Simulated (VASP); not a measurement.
# BP in VASP: notebook

The runs below take BP through relaxation of the atoms, single point, with PBE+D3(BJ).

Program: VASP 6.6.1. These are calculated values, not measurements. Logs are shortened: lines on timing, memory, paths and dates and some standing lists are left out, and cuts for length are marked.

### Step 1. The cell of the first run

The cell holds a slab with vacuum, 4 atoms: a = 3.206 Å, b = 3.206 Å, c = 17.500 Å, α = 90.00°, β = 90.00°, γ = 120.00°.

### Step 2. Relaxation of the atoms, PBE+D3(BJ) (layers slid over each other)

Input file INCAR:

```
SYSTEM = BP
PREC = Accurate
ENCUT = 450
EDIFF = 1E-7
ISMEAR = 0
SIGMA = 0.05
LREAL = .False.
LASPH = .True.
NELM = 120
ALGO = Normal
ISIF = 2
LWAVE = .False.
LCHARG = .False.
LDIPOL = .True.
IDIPOL = 3
DIPOL = 0.5 0.5 0.364
GGA = PE
IVDW = 12
IBRION = 2
NSW = 40
EDIFFG = -0.003
GGA_COMPAT = .False.
NELMIN = 4
NELMDL = -8
```

Input file KPOINTS:

```
regular mesh
0
Gamma
  9 9 1
  0 0 0
```

Input file POSCAR:

```
BP
1.0
    3.2059829897      0.0000000000      0.0000000000
   -1.6029914949      2.7764627132      0.0000000000
    0.0000000000      0.0000000000     17.5000000000
B P
2 2
Selective dynamics
Direct
    0.3333333333      0.6666666667      0.2569657022  F F T
    0.5000000000      1.3333333333      0.4702219207  F F T
    0.6666666667      0.3333333333      0.2571428571  F F F
    0.1666666667      1.6666666667      0.4700530332  F F T
```

Potentials or basis: VASP PAW PBE potentials, release 64 (B, P).

Started as:

```sh
$ cat potpaw_PBE.64/B/POTCAR potpaw_PBE.64/P/POTCAR > POTCAR
$ mpirun -np 1 vasp_std > vasp.out
```

OUTCAR:

```text
SYSTEM = BP
   PREC = Accurate
   ENCUT = 450
   EDIFF = 1E-7
   ISMEAR = 0
   LREAL = .False.
   LASPH = .True.
   NELM = 120
   ISIF = 2
   GGA = PE
   IVDW = 12
   IBRION = 2
   NSW = 40
   EDIFFG = -0.003
   NELMIN = 4
   NELMDL = -8
 IVDW          = 12

 ion  position               nearest neighbor table
   1  0.333  0.667  0.257-   3 1.85   3 1.85   3 1.85
   2  0.500  0.333  0.470-   4 1.85   4 1.85   4 1.85
   3  0.667  0.333  0.257-   1 1.85   1 1.85   1 1.85
   4  0.167  0.667  0.470-   2 1.85   2 1.85   2 1.85

  LATTYP: Found a hexagonal cell.
 ALAT       =     3.2059829897
 C/A-ratio  =     5.4585442456

  Lattice vectors:

 A1 = (   3.2059829897,   0.0000000000,   0.0000000000)
 A2 = (  -1.6029914949,   2.7764627132,   0.0000000000)
 A3 = (   0.0000000000,   0.0000000000,  17.5000000000)

Analysis of symmetry for initial positions (statically):
=====================================================================
 Subroutine PRICEL returns:
 Original cell was already a primitive cell.

 Routine SETGRP: Setting up the symmetry group for a
 hexagonal supercell.

 Subroutine GETGRP returns: Found  2 space group operations
 (whereof  1 operations were pure point group operations)
 out of a pool of 24 trial point group operations.

The static configuration has the point symmetry C_1 .
 The point group associated with its full space group is S_2 .

Analysis of symmetry for dynamics (positions and initial velocities):
=====================================================================
 Subroutine PRICEL returns:
 Original cell was already a primitive cell.

 Routine SETGRP: Setting up the symmetry group for a
 hexagonal supercell.

 Subroutine GETGRP returns: Found  2 space group operations
 (whereof  1 operations were pure point group operations)
 out of a pool of 24 trial point group operations.

The dynamic configuration has the point symmetry C_1 .
 The point group associated with its full space group is S_2 .

Analysis of constrained symmetry for selective dynamics:
=====================================================================
 Subroutine PRICEL returns:
 Original cell was already a primitive cell.

 Routine SETGRP: Setting up the symmetry group for a
 hexagonal supercell.

 Subroutine GETGRP returns: Found  1 space group operations
 (whereof  1 operations were pure point group operations)
 out of a pool of 24 trial point group operations.

The constrained configuration has the point symmetry C_1 .

 Subroutine INISYM returns: Found  1 space group operations
 (whereof  1 operations are pure point group operations),
 and found     1 'primitive' translations

----------------------------------------------------------------------------------------

                                     Primitive cell

  volume of cell :     155.7726

  direct lattice vectors                    reciprocal lattice vectors
     3.205982990  0.000000000  0.000000000     0.311916814  0.180085257  0.000000000
    -1.602991495  2.776462713  0.000000000     0.000000000  0.360170513  0.000000000
     0.000000000  0.000000000 17.500000000     0.000000000  0.000000000  0.057142857

  length of vectors
     3.205982990  3.205982990 17.500000000     0.360170513  0.360170513  0.057142857

  position of ions in fractional coordinates (direct lattice)
     0.333333333  0.666666667  0.256965702
     0.500000000  0.333333333  0.470221921
     0.666666667  0.333333333  0.257142857
     0.166666667  0.666666667  0.470053033

  ion indices of the primitive-cell ions
   primitive index   ion index
                 1           1
                 2           2
                 3           3
                 4           4

----------------------------------------------------------------------------------------

 KPOINTS: regular mesh

Automatic generation of k-mesh.
 Grid dimensions read from file:
 generate k-points for:    9    9    1

 Generating k-lattice:

[... 44 lines left out ...]
   number of dos      NEDOS =    301   number of ions     NIONS =      4
   total plane-waves  NPLWV =  72576
   dimension x,y,z NGX =    24 NGY =   24 NGZ =  126
   dimension x,y,z NGXF=    48 NGYF=   48 NGZF=  252
   ions per type =               2   2
   NGX,Y,Z   is equivalent  to a cutoff of  12.45, 12.45, 11.97 a.u.
   NGXF,Y,Z  is equivalent  to a cutoff of  24.89, 24.89, 23.94 a.u.
 SYSTEM =  BP
   PREC   = accura    normal or accurate (medium, high low for compatibility)
   ISTART =      0    job   : 0-new  1-cont  2-samecut
   ICHARG =      2    charge: 1-file 2-atom 10-const
   ISPIN  =      1    spin polarized calculation?
   LNONCOLLINEAR =      F non collinear calculations
   LSORBIT =      F    spin-orbit coupling
   LASPH  =      T    aspherical Exc in radial PAW
   ENCUT  =  450.0 eV  33.07 Ry    5.75 a.u.   5.55  5.55 30.27*2*pi/ulx,y,z
   NELM   =    120;   NELMIN=  4; NELMDL= -8     # of ELM steps
   EDIFF  = 0.1E-06   stopping-criterion for ELM
   LREAL  =      F    real-space projection
   EDIFFG = -.3E-02   stopping-criterion for IOM
   NSW    =     40    number of steps for IOM
   IBRION =      2    ionic relax: 0-MD 1-quasi-New 2-CG
   NFREE  =      1    steps in history (QN), initial steepest desc. (CG)
   ISIF   =      2    stress and relaxation
   ISYM   =      2    0-nonsym 1-usesym 2-fastsym
   POTIM  = 0.5000    time-step for ionic-motion
   TEBEG  =    0.0;   TEEND  =   0.0 temperature during run
   PSTRESS=    0.0 pullay stress
   NELECT =      16.0000    total number of electrons
   NUPDOWN=      -1.0000    fix difference up-down
   EMIN   =  10.00;   EMAX   =-10.00  energy-range for DOS
   EFERMI =   0.00;   METHOD = LEGACY
   ISMEAR =     0;   SIGMA  =   0.05  broadening in eV -4-tet -1-fermi 0-gaus
   EFERMI_NEDOS =   21; number of points for ismear=-14 and -15
   IALGO  =     38    algorithm
   IMIX   =      4    mixing-type and parameters
     AMIX     =   0.40;   BMIX     =  1.00
     AMIX_MAG =   1.60;   BMIX_MAG =  1.00
  volume/ion in A,a.u.               =      38.94       262.80
  Fermi-wavevector in a.u.,A,eV,Ry     =   0.766686  1.448827  7.997615  0.587808
  Thomas-Fermi vector in A             =   1.867079
   LORBIT       =      0    0 simple, 1 ext, 2 COOP (PROOUT), +10 PAW based schemes
   GGA     = PE    functional components
   LHFCALC =     F    Hartree Fock is set to
   AEXX    =    0.0000 exact exchange contribution
   IVDW    =    12    specifies the selected vdW correction
   LEPSILON=     F    determine dielectric tensor
   LRPA    =     F    only Hartree local field effects (RPA)
 conjugate gradient relaxation of ions
 non-spin polarized calculation
 Gauss-broadening in eV      SIGMA  =   0.05
  energy-cutoff  :      450.00
  volume of cell :      155.77
 maximum number of plane-waves:      3423
 NGX is ok and might be reduce to    24
   NGX = 11   NGY = 11   NGZ = 61

--------------------------------------- Ionic step        1  -------------------------------------------

 number of electron      16.0000000 magnetization

 Free energy of the ion-electron system (eV)
  ---------------------------------------------------
  ext. energy  EPLUGINS =         0.00000000
  ---------------------------------------------------
  free energy    TOTEN  =       -24.29017902 eV

  energy without entropy =      -24.29017902  energy(sigma->0) =      -24.29017902

------------------------ aborting loop because EDIFF is reached ----------------------------------------

 Edisp (eV)   -0.69562

 E8    (eV) :    -0.2619
[... 111 lines left out ...]
  FREE ENERGIE OF THE ION-ELECTRON SYSTEM (eV)
  ---------------------------------------------------
  free  energy   TOTEN  =       -24.9860273364 eV

  energy  without entropy=      -24.9860273364  energy(sigma->0) =      -24.98602734

[... ionic steps 4 to 11 ...]

--------------------------------------- Ionic step       12  -------------------------------------------

 number of electron      16.0000001 magnetization

------------------------ aborting loop because EDIFF is reached ----------------------------------------
[... 31 lines left out ...]
  FREE ENERGIE OF THE ION-ELECTRON SYSTEM (eV)
  ---------------------------------------------------
  free  energy   TOTEN  =       -24.9876224502 eV

  energy  without entropy=      -24.9876224502  energy(sigma->0) =      -24.98762245

 dipolmoment           0.000000      0.000000     -0.000114 electrons x Angstroem

--------------------------------------- Ionic step       13  -------------------------------------------

 number of electron      16.0000002 magnetization

------------------------ aborting loop because EDIFF is reached ----------------------------------------
[... 37 lines left out ...]
--------------------------------------- Ionic step       14  -------------------------------------------

 number of electron      16.0000002 magnetization

 dipolmoment           0.000000      0.000000      0.000006 electrons x Angstroem

 Free energy of the ion-electron system (eV)
  ---------------------------------------------------
  ext. energy  EPLUGINS =         0.00000000
  ---------------------------------------------------
  free energy    TOTEN  =       -24.30679764 eV

  energy without entropy =      -24.30679764  energy(sigma->0) =      -24.30679764

 E-fermi :  -1.2171     XC(G=0):  -4.3947

 val. band max:       -1.4771332585   @ k =   0.3333   0.3333   0.0000
 cond. band min:      -0.5392425059   @ k =   0.3333   0.3333   0.0000
 fundamental gap:      0.9378907525
 Fermi energy:        -1.2170834669

 k-point     1 :       0.0000    0.0000    0.0000
  band No.  band energies     occupation
      1     -15.2367      2.00000
      2     -15.0949      2.00000
      3      -6.1125      2.00000
      4      -5.1186      2.00000
      5      -3.1127      2.00000
      6      -3.1067      2.00000
      7      -3.0872      2.00000
      8      -3.0800      2.00000
      9       2.2787      0.00000
     10       3.1122      0.00000
     11       3.1915      0.00000
     12       3.2125      0.00000
[... 331 lines left out ...]
 k-point    24 :      -0.1111    0.4444    0.0000
  band No.  band energies     occupation
      1     -12.9717      2.00000
      2     -12.8563      2.00000
      3      -8.7788      2.00000
      4      -8.6937      2.00000
      5      -5.6470      2.00000
      6      -5.5906      2.00000
      7      -3.5931      2.00000
      8      -2.7046      2.00000
      9       0.6924      0.00000
     10       1.4277      0.00000
     11       2.4963      0.00000
     12       2.5701      0.00000

 [... further k-points ...]

------------------------ aborting loop because EDIFF is reached ----------------------------------------

 vacuum level on the upper side and lower side of the slab       (xc-potential included)        -0.133        -0.119

 Edisp (eV)   -0.68133

 E8    (eV) :    -0.2559

  FORCE on cell =-STRESS in cart. coord.  units (eV):
  Direction    XX          YY          ZZ          XY          YZ          ZX
  --------------------------------------------------------------------------------------
  -------------------------------------------------------------------------------------
  Total      -0.29772    -0.32483    -0.01569     0.03467     0.02451    -0.07435
  in kB      -3.06211    -3.34101    -0.16140     0.35662     0.25211    -0.76467
  external pressure =       -2.19 kB  Pullay stress =        0.00 kB
[... 19 lines left out ...]
  FREE ENERGIE OF THE ION-ELECTRON SYSTEM (eV)
  ---------------------------------------------------
  free  energy   TOTEN  =       -24.9881321746 eV

  energy  without entropy=      -24.9881321746  energy(sigma->0) =      -24.98813217

 reached required accuracy - stopping structural energy minimisation

 vacuum level on the upper side and lower side of the slab         3.571         3.581
```

Run time: 17 min. Hardware: 1 thread of Intel Xeon 8259CL, shared host; peak memory 0.3 GiB.

Results:

* Free energy: -24.9881 eV
* Energy gained by relaxing: 0.6 meV/atom
* Ionic steps: 14
* Band gap on the k mesh: 0.94 eV
* Dispersion energy per atom: -0.170 eV

The path:
```csv
step,energy change (eV),largest force on free atoms (eV/Å),pressure (GPa)
1,0.0000,0.0351,-0.18
2,-0.0001,0.0317,-0.18
3,-0.0002,0.0212,-0.18
4,-0.0004,0.0372,-0.19
5,-0.0002,0.0711,-0.20
6,-0.0004,0.0458,-0.19
7,-0.0005,0.0441,-0.19
8,-0.0008,0.0393,-0.19
9,-0.0012,0.0297,-0.20
10,-0.0017,0.0299,-0.21
11,-0.0016,0.0548,-0.22
12,-0.0018,0.0408,-0.22
13,-0.0022,0.0232,-0.22
14,-0.0023,0.0024,-0.22
```

Final structure:
```cif
data_structure
_symmetry_space_group_name_H-M 'P 1'
_symmetry_Int_Tables_number 1
_cell_length_a 3.2060
_cell_length_b 3.2060
_cell_length_c 17.5000
_cell_angle_alpha 90.000
_cell_angle_beta 90.000
_cell_angle_gamma 120.000
_cell_volume 155.77
loop_
_atom_site_label
_atom_site_type_symbol
_atom_site_fract_x
_atom_site_fract_y
_atom_site_fract_z
_atom_site_occupancy
B1 B 0.33333 0.66667 0.25702 1
B2 B 0.50000 0.33333 0.47640 1
P1 P 0.66667 0.33333 0.25714 1
P2 P 0.16667 0.66667 0.47640 1
```

Caveat: the cell differs from its parent crystal (layers slid over each other).

### Step 3. Single point, PBE+D3(BJ) (layers slid over each other, then relaxed in part)

Input file INCAR:

```
ALGO = Normal
DIPOL = 0.5 0.5 0.360
EDIFF = 1E-6
ENCUT = 420
GGA = PE
GGA_COMPAT = False
IDIPOL = 3
ISIF = 2
ISMEAR = 0
IVDW = 12
LASPH = True
LCHARG = False
LDIPOL = True
LREAL = False
LWAVE = False
NBANDS = 16
NELM = 120
NELMDL = -8
PREC = Accurate
SIGMA = 0.05
```

Input file KPOINTS:

```
k-points
0
Gamma
  9 9 1
```

Input file POSCAR:

```
BP
1.0
    3.2059829897      0.0000000000      0.0000000000
   -1.6029914949      2.7764627132      0.0000000000
    0.0000000000      0.0000000000     17.5000000000
B P
2 2
Direct
    0.3333333333      0.6666666667      0.2570405798
    0.3333333333      0.8333333333      0.4620147844
    0.6666666667      0.3333333333      0.2571428571
    0.0000000000      1.1666666667      0.4619195305
```

Potentials or basis: VASP PAW PBE potentials, release 64 (B, P).

Started as:

```sh
$ cat potpaw_PBE.64/B/POTCAR potpaw_PBE.64/P/POTCAR > POTCAR
$ mpirun -np 1 vasp_std > vasp.out
```

OUTCAR:

```text
EDIFF = 1E-6
   ENCUT = 420
   GGA = PE
   ISIF = 2
   ISMEAR = 0
   IVDW = 12
   LASPH = True
   LREAL = False
   NELM = 120
   NELMDL = -8
   PREC = Accurate
 IVDW          = 12

 ion  position               nearest neighbor table
   1  0.333  0.667  0.257-   3 1.85   3 1.85   3 1.85
   2  0.333  0.833  0.462-   4 1.85   4 1.85   4 1.85
   3  0.667  0.333  0.257-   1 1.85   1 1.85   1 1.85
   4  0.000  0.167  0.462-   2 1.85   2 1.85   2 1.85

  LATTYP: Found a hexagonal cell.
 ALAT       =     3.2059829897
 C/A-ratio  =     5.4585442456

  Lattice vectors:

 A1 = (   3.2059829897,   0.0000000000,   0.0000000000)
 A2 = (  -1.6029914949,   2.7764627132,   0.0000000000)
 A3 = (   0.0000000000,   0.0000000000,  17.5000000000)

Analysis of symmetry for initial positions (statically):
=====================================================================
 Subroutine PRICEL returns:
 Original cell was already a primitive cell.

 Routine SETGRP: Setting up the symmetry group for a
 hexagonal supercell.

 Subroutine GETGRP returns: Found  2 space group operations
 (whereof  1 operations were pure point group operations)
[... 185 lines left out ...]
      2     -15.0626      2.00000
      3      -6.2758      2.00000
      4      -4.9431      2.00000
      5      -3.1356      2.00000
      6      -3.1099      2.00000
[... 433 lines left out ...]
      3      -8.8257      2.00000
      4      -8.6690      2.00000
      5      -5.6785      2.00000
      6      -5.5816      2.00000
[... 8 lines left out ...]
     15       6.6830      0.00000
     16       7.0944      0.00000

 [... further k-points ...]

------------------------ aborting loop because EDIFF is reached ----------------------------------------

 vacuum level on the upper side and lower side of the slab       (xc-potential included)        -0.116        -0.102

 Edisp (eV)   -0.71617

 E8    (eV) :    -0.2708

  FORCE on cell =-STRESS in cart. coord.  units (eV):
  Direction    XX          YY          ZZ          XY          YZ          ZX
  --------------------------------------------------------------------------------------
  -------------------------------------------------------------------------------------
  Total      -0.26880    -0.35665    -0.01527     0.05624    -0.10306     0.07674
  in kB      -2.76472    -3.66822    -0.15701     0.57845    -1.05999     0.78928
  external pressure =       -2.20 kB  Pullay stress =        0.00 kB

 VOLUME and BASIS-vectors are now :
 -----------------------------------------------------------------------------
  energy-cutoff  :      420.00
  volume of cell :      155.77
      direct lattice vectors                 reciprocal lattice vectors
     3.205982990  0.000000000  0.000000000     0.311916814  0.180085257  0.000000000
    -1.602991495  2.776462713  0.000000000     0.000000000  0.360170513  0.000000000
     0.000000000  0.000000000 17.500000000     0.000000000  0.000000000  0.057142857

 POSITION                                       TOTAL-FORCE (eV/Angst)
 -----------------------------------------------------------------------------------
     -0.00000      1.85098      4.49821         0.016055      0.015480      0.000280
     -0.26717      2.31372      8.08526        -0.016055     -0.015480     -0.000280
      1.60299      0.92549      4.50000        -0.037477      0.013246     -0.000574
     -0.26717      0.46274      8.08359         0.037477     -0.013246      0.000574
 -----------------------------------------------------------------------------------
    total drift:                                0.000033     -0.000041     -0.075881

  FREE ENERGIE OF THE ION-ELECTRON SYSTEM (eV)
  ---------------------------------------------------
  free  energy   TOTEN  =       -25.0197362467 eV

  energy  without entropy=      -25.0197362466  energy(sigma->0) =      -25.01973625

 vacuum level on the upper side and lower side of the slab         3.590         3.604
```

stdout:

```text
POSCAR found type information on POSCAR B P
 POSCAR found :  2 types and       4 ions
 scaLAPACK will be used
 LDA part: xc-table for (Slater+PW92), standard interpolation
 POSCAR, INCAR and KPOINTS ok, starting setup
 FFT: planning ... GRIDC
 FFT: planning ... GRID_SOFT
 FFT: planning ... GRID
 WAVECAR not read
 entering main loop
```

It took 2.8 min on 1 thread of Intel Xeon 8481C, shared host; peak memory 0.28 GiB.

Results:

- Free energy: -25.0197 eV
- Largest force: 0.040 eV/Å
- Band gap on the k mesh: 0.41 eV
- Dispersion energy per atom: -0.179 eV

Forces in eV/Å, atoms in the order of the input:
```
B    0.016  0.015  0.000
B   -0.016 -0.015  0.000
P   -0.037  0.013 -0.001
P    0.037 -0.013  0.001
```

Caveat: the cell differs from its parent crystal (layers slid over each other, then relaxed in part); semilocal functionals underestimate gaps, and a narrow one can read as zero.

(Part 1 of 2 ends here.)
